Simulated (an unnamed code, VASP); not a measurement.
BeS in VASP and in the unnamed code

```
CELL_PARAMETERS angstrom
6.21105 0.00000 0.00000
0.00000 3.49516 0.00000
0.00000 0.00000 5.95632
ATOMIC_POSITIONS crystal
Be 0.85291 0.75000 0.40990
Be 0.64709 0.25000 0.90990
Be 0.35291 0.75000 0.09010
Be 0.14709 0.25000 0.59010
S 0.80030 0.25000 0.59806
S 0.69970 0.75000 0.09806
S 0.30030 0.25000 0.90194
S 0.19970 0.75000 0.40194
```

Alike in both runs: functional PBE; k mesh 4 × 6 × 4; no spin polarisation.

The unnamed code relaxed the structure, and its values are those at the end. VASP's run is a single point on that final structure, the one shown.

```csv
,VASP,unnamed code
version,VASP 6.6.1,unnamed code
potentials or method,"VASP PAW PBE potentials, release 64 (Be, S)","scalar-relativistic, plane waves, PAW"
plane-wave cutoff (eV),520,420
occupations,"gaussian, width 0.01 eV",fixed
valence electrons in the cell,32,32
```

```tsv
	VASP	unnamed code	unnamed code less VASP
gap on the k mesh at the Fermi level (eV)	4.10	4.09	-0.005
least direct gap on the mesh (eV)	4.22	4.21	-0.006
pressure (GPa)	0.0	0.0	0.00
rms of the force components (eV/Å)	0.005	0.000	-0.0045
```

Run times:

|  | VASP | unnamed code |
| --- | --- | --- |
| wall time | not given | 40 s |
| run on | 1 core | 1 thread |
| processor | AMD EPYC 9R45 (Zen 5) | Arm Neoverse V1 |
| launch command | `mpirun -np 1 vasp_std > vasp.out` | `dft run input.yaml --threads 1 --pin off --max-ram 2560MiB --backend cpu --events-out ev --progress --plain --runs-dir out` |

Each time is that of a single run on a shared host, so it is rough. The unnamed code's time covers its whole relaxation, of 5 steps. The unnamed code was a development build.
